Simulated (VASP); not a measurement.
# Sc2Si3 (R-3m) in VASP: notebook, part 2 of 2

VASP 6.6.1.

**3. Single point, PBE**

This run uses another cell than the first one, of 17.61 Å³/atom.

The input, INCAR:

```
SYSTEM = Sc2Si3
ALGO = Normal
EDIFF = 1E-6
ENCUT = 520
GGA = PE
ISIF = 2
ISMEAR = 0
LASPH = .TRUE.
LCHARG = .FALSE.
LREAL = .FALSE.
LWAVE = .FALSE.
NBANDS = 25
NELM = 60
PREC = Accurate
SIGMA = 0.1
```

The input, KPOINTS:

```
k-points
0
G
  6 6 6
  0 0 0
```

The input, POSCAR:

```
Sc2Si3
1.0
    2.0769438083      1.1991240668      5.8940119959
   -2.0769438083      1.1991240668      5.8940119959
    0.0000000000     -2.3982481336      5.8940119959
Sc Si
2 3
Direct
    0.4054154840      0.4054154840      0.4054154840
    0.5945845160      0.5945845160      0.5945845160
    0.0000000000      0.0000000000      0.0000000000
    0.1609160108      0.1609160108      0.1609160108
    0.8390839892      0.8390839892      0.8390839892
```

Potentials or basis: VASP PAW PBE potentials, release 64 (Sc_sv, Si).

Started as:

```sh
$ cat potpaw_PBE.64/Sc_sv/POTCAR potpaw_PBE.64/Si/POTCAR > POTCAR
$ mpirun -np 1 vasp_std > vasp.out
```

OUTCAR:

```text
SYSTEM = Sc2Si3
   EDIFF = 1E-6
   ENCUT = 520
   GGA = PE
   ISIF = 2
   ISMEAR = 0
   LASPH = .TRUE.
   LREAL = .FALSE.
   NELM = 60
   PREC = Accurate

 ion  position               nearest neighbor table
   1  0.405  0.405  0.405-   3 2.72   3 2.72   3 2.72   4 2.87   4 2.87   4 2.87   5 2.98   5 2.98
                             5 2.98   2 3.34
   2  0.595  0.595  0.595-   3 2.72   3 2.72   3 2.72   5 2.87   5 2.87   5 2.87   4 2.98   4 2.98
                             4 2.98   1 3.34
   3  0.000  0.000  0.000-   2 2.72   1 2.72   2 2.72   2 2.72   1 2.72   1 2.72   5 2.85   4 2.85

   4  0.161  0.161  0.161-   5 2.41   5 2.41   5 2.41   3 2.85   1 2.87   1 2.87   1 2.87   2 2.98
                             2 2.98   2 2.98
   5  0.839  0.839  0.839-   4 2.41   4 2.41   4 2.41   3 2.85   2 2.87   2 2.87   2 2.87   1 2.98
                             1 2.98   1 2.98

  LATTYP: Found a trigonal (rhomboedric) cell.
 ALAT       =     6.3632516466
 COS(alpha) =     0.7869304973

  Lattice vectors:

 A1 = (   2.0769438083,   1.1991240668,   5.8940119959)
 A2 = (  -2.0769438083,   1.1991240668,   5.8940119959)
[... 182 lines left out ...]
 E-fermi :   6.9036     XC(G=0): -10.6666

 val. band max:        6.8797772785   @ k =   0.1667   0.0000   0.0000
 cond. band min:       6.9699199964   @ k =   0.3333   0.3333   0.1667
 fundamental gap:      0.0901427178
 Fermi energy:         6.9035982215

 k-point     1 :       0.0000    0.0000    0.0000
  band No.  band energies     occupation
      1     -42.3505      2.00000
      2     -42.3293      2.00000
      3     -21.0722      2.00000
      4     -21.0249      2.00000
      5     -21.0249      2.00000
      6     -21.0116      2.00000
[... 661 lines left out ...]
     24      10.0959      0.00000
     25      10.8303      0.00000

 [... further k-points ...]

------------------------ aborting loop because EDIFF is reached ----------------------------------------

  FORCE on cell =-STRESS in cart. coord.  units (eV):
  Direction    XX          YY          ZZ          XY          YZ          ZX
  --------------------------------------------------------------------------------------
  -------------------------------------------------------------------------------------
  Total        0.1051129      0.1051129      0.0888366      0.0000000      0.0000000      0.0000000
  in kB        1.9121205      1.9121205      1.6160375      0.0000000      0.0000000      0.0000000
  external PRESSURE =       1.8134262 kB  Pullay stress =       0.0000000 kB

 VOLUME and BASIS-vectors are now :
 -----------------------------------------------------------------------------
  energy-cutoff  :      520.00
  volume of cell :       88.07
      direct lattice vectors                 reciprocal lattice vectors
     2.076943808  1.199124067  5.894011996     0.240738338  0.138990344  0.056554573
    -2.076943808  1.199124067  5.894011996    -0.240738338  0.138990344  0.056554573
     0.000000000 -2.398248134  5.894011996     0.000000000 -0.277980688  0.056554573

 POSITION                                       TOTAL-FORCE (eV/Angst)
 -----------------------------------------------------------------------------------
      0.00000      0.00000      7.16857         0.000000      0.000000     -0.007554
      0.00000      0.00000     10.51346         0.000000     -0.000000      0.007554
      0.00000      0.00000      0.00000         0.000000      0.000000     -0.000000
      0.00000      0.00000      2.84532         0.000000      0.000000      0.000133
      0.00000      0.00000     14.83671         0.000000      0.000000     -0.000133
 -----------------------------------------------------------------------------------
    total drift:                                0.000000      0.000000     -0.000000

  FREE ENERGIE OF THE ION-ELECTRON SYSTEM (eV)
  ---------------------------------------------------
  free  energy   TOTEN  =       -31.3134769791 eV

  energy  without entropy=      -31.3065625670  energy(sigma->0) =      -31.31001977
```

OSZICAR:

```text
N       E                     dE             d eps       ncg     rms          rms(c)
DAV:   1     0.419511772757E+03    0.41951E+03   -0.15061E+04  1600   0.132E+03
DAV:   2     0.130533207902E+01   -0.41821E+03   -0.40870E+03  1984   0.505E+02
DAV:   3    -0.332900247742E+02   -0.34595E+02   -0.33520E+02  2642   0.157E+02
DAV:   4    -0.343715633130E+02   -0.10815E+01   -0.10240E+01  2616   0.239E+01
DAV:   5    -0.343895739832E+02   -0.18011E-01   -0.17986E-01  2496   0.338E+00    0.126E+01
DAV:   6    -0.313991459559E+02    0.29904E+01   -0.11316E+01  2480   0.285E+01    0.455E+00
DAV:   7    -0.313407013168E+02    0.58445E-01   -0.43912E-01  2720   0.479E+00    0.239E+00
DAV:   8    -0.313138072557E+02    0.26894E-01   -0.48460E-02  2279   0.163E+00    0.325E-01
DAV:   9    -0.313134972337E+02    0.31002E-03   -0.87892E-03  2735   0.816E-01    0.228E-01
DAV:  10    -0.313136829052E+02   -0.18567E-03   -0.32888E-03  2599   0.565E-01    0.117E-01
DAV:  11    -0.313134912543E+02    0.19165E-03   -0.17188E-03  2424   0.377E-01    0.334E-02
DAV:  12    -0.313134766255E+02    0.14629E-04   -0.11183E-04  2501   0.104E-01    0.130E-02
DAV:  13    -0.313134769791E+02   -0.35355E-06   -0.32376E-06  1848   0.184E-02
   1 F= -.31313477E+02 E0= -.31310020E+02  d E =-.691441E-02
```

stdout:

```text
POSCAR found type information on POSCAR ScSi
 POSCAR found :  2 types and       5 ions
 scaLAPACK will be used
 LDA part: xc-table for (Slater+PW92), standard interpolation
 POSCAR, INCAR and KPOINTS ok, starting setup
 FFT: planning ... GRIDC
 FFT: planning ... GRID_SOFT
 FFT: planning ... GRID
 WAVECAR not read
 entering main loop
```

Run time: 86 s. Hardware: 1 thread of AMD EPYC 9R45 (Zen 5), shared host; peak memory 0.3 GiB.

Results:

```
Free energy            : -31.3135 eV
Pressure               : 0.2 GPa
Largest force          : 0.008 eV/Å
Band gap on the k mesh : zero (bands 17 and 18 overlap by 1.08 eV)
```

Forces in eV/Å, atoms in the order of the input:
```
Sc   0.000  0.000 -0.008
Sc   0.000  0.000  0.008
Si   0.000  0.000  0.000
Si   0.000  0.000  0.000
Si   0.000  0.000  0.000
```

**4. Single point, PBE**

This run uses another cell than the first one, of 17.67 Å³/atom.

The input, INCAR:

```
ALGO = Normal
EDIFF = 1E-7
ENCUT = 520
GGA = PE
ISIF = 2
ISMEAR = 0
LASPH = T
LCHARG = F
LREAL = F
LWAVE = F
NBANDS = 25
NELM = 60
PREC = Accurate
SIGMA = 0.1
```

The input, KPOINTS:

```
k-points
0
Gamma
  12 12 12
```

The input, POSCAR:

```
Sc2Si3
1.0
    2.0846022015      1.2035456422      5.8699898749
   -2.0846022015      1.2035456422      5.8699898749
    0.0000000000     -2.4070912844      5.8699898749
Sc Si
2 3
Direct
    0.4053414139      0.4053414139      0.4053414139
    0.5946585861      0.5946585861      0.5946585861
    0.0000000000      0.0000000000      0.0000000000
    0.1611599133      0.1611599133      0.1611599133
    0.8388400867      0.8388400867      0.8388400867
```

Potentials or basis: VASP PAW PBE potentials, release 64 (Sc_sv, Si).

Started as:

```sh
$ cat potpaw_PBE.64/Sc_sv/POTCAR potpaw_PBE.64/Si/POTCAR > POTCAR
$ mpirun -np 1 vasp_std > vasp.out
```

OUTCAR:

```text
EDIFF = 1E-7
   ENCUT = 520
   GGA = PE
   ISIF = 2
   ISMEAR = 0
   LASPH = T
   LREAL = F
   NELM = 60
   PREC = Accurate

 ion  position               nearest neighbor table
   1  0.405  0.405  0.405-   3 2.72   3 2.72   3 2.72   4 2.87   4 2.87   4 2.87   5 2.98   5 2.98
                             5 2.98   2 3.33
   2  0.595  0.595  0.595-   3 2.72   3 2.72   3 2.72   5 2.87   5 2.87   5 2.87   4 2.98   4 2.98
                             4 2.98   1 3.33
   3  0.000  0.000  0.000-   2 2.72   2 2.72   1 2.72   1 2.72   2 2.72   1 2.72   5 2.84   4 2.84
[... 882 lines left out ...]
  -------------------------------------------------------------------------------------
  Total        0.0483564      0.0483564      0.0644802      0.0000000      0.0000000      0.0000000
  in kB        0.8767784      0.8767784      1.1691289      0.0000000      0.0000000      0.0000000
  external PRESSURE =       0.9742286 kB  Pullay stress =       0.0000000 kB

 VOLUME and BASIS-vectors are now :
 -----------------------------------------------------------------------------
  energy-cutoff  :      520.00
  volume of cell :       88.36
      direct lattice vectors                 reciprocal lattice vectors
     2.084602202  1.203545642  5.869989875     0.239853915  0.138479723  0.056786015
    -2.084602202  1.203545642  5.869989875    -0.239853915  0.138479723  0.056786015
     0.000000000 -2.407091284  5.869989875     0.000000000 -0.276959445  0.056786015

 POSITION                                       TOTAL-FORCE (eV/Angst)
 -----------------------------------------------------------------------------------
      0.00000      0.00000      7.13805         0.000000      0.000000     -0.003082
      0.00000      0.00000     10.47192         0.000000     -0.000000      0.003082
      0.00000      0.00000      0.00000         0.000000     -0.000000     -0.000000
      0.00000      0.00000      2.83802         0.000000      0.000000      0.001089
      0.00000      0.00000     14.77195         0.000000     -0.000000     -0.001089
 -----------------------------------------------------------------------------------
    total drift:                               -0.000000     -0.000000      0.000000

  FREE ENERGIE OF THE ION-ELECTRON SYSTEM (eV)
  ---------------------------------------------------
  free  energy   TOTEN  =       -31.2969294200 eV

  energy  without entropy=      -31.2885843821  energy(sigma->0) =      -31.29275690
```

It took 9.8 min on 1 thread of AMD EPYC 9R45 (Zen 5), shared host; peak memory 0.54 GiB.

Results:

```yaml
Free_energy: -31.2969 eV
Pressure: 0.1 GPa
Largest_force: 0.003 eV/Å
Band_gap_on_the_k_mesh: zero (bands 17 and 18 overlap by 1.17 eV)
```

Forces on the atoms (eV/Å):
```
Sc   0.000  0.000 -0.003
Sc   0.000  0.000  0.003
Si   0.000  0.000  0.000
Si   0.000  0.000  0.001
Si   0.000  0.000 -0.001
```

Levels at points of the mesh, in eV from the Fermi level:
```
           k point  band 14  band 15  band 16  band 17  band 18  band 19  band 20  band 21
(0.00, 0.00, 0.00)    -1.46    -1.46    -1.23    -0.64    -0.64     0.48     1.36     1.36
(0.50, 0.00, 0.00)    -2.32    -1.71    -1.61    -1.16     1.50     1.51     1.90     1.95
(0.50, 0.50, 0.00)    -2.09    -2.08    -1.95    -1.20     1.38     1.74     2.10     2.11
(0.50, 0.50, 0.50)    -2.02    -1.32    -0.93    -0.93    -0.13    -0.13     0.69     0.69
```

**5. Summary**

| cell | k mesh | gap on the mesh (eV) | pressure (GPa) | largest force (eV/Å) |
| --- | --- | --- | --- | --- |
| a = 8.308 Å, angles 24.2°, 5 atoms, atomic positions A | 6 × 6 × 6 | none | 20.2 | 4.92 |
| a = 6.363 Å, angles 38.1°, 5 atoms, atomic positions B | 6 × 6 × 6 | none | 0.2 | 0.01 |
| a = 6.344 Å, angles 38.4°, 5 atoms, atomic positions C | 12 × 12 × 12 | none | 0.1 | - |

Alike in all rows: task single point; level PBE; potentials or basis VASP PAW PBE potentials, release 64 (Sc_sv, Si); no spin polarisation; cutoff (eV) 520; smearing gaussian 0.1 eV.

Caveats: the stress differs along the axes, from 11 to 25 GPa (at least some runs); forces of over 1 eV/Å act on the atoms, so gaps and moduli don't describe the material at rest (at least some runs).

Total energies depend on the potentials used, so only differences within one code and one set of settings carry meaning.

The gap in the log of VASP goes by the Fermi energy; the results here count the filled bands.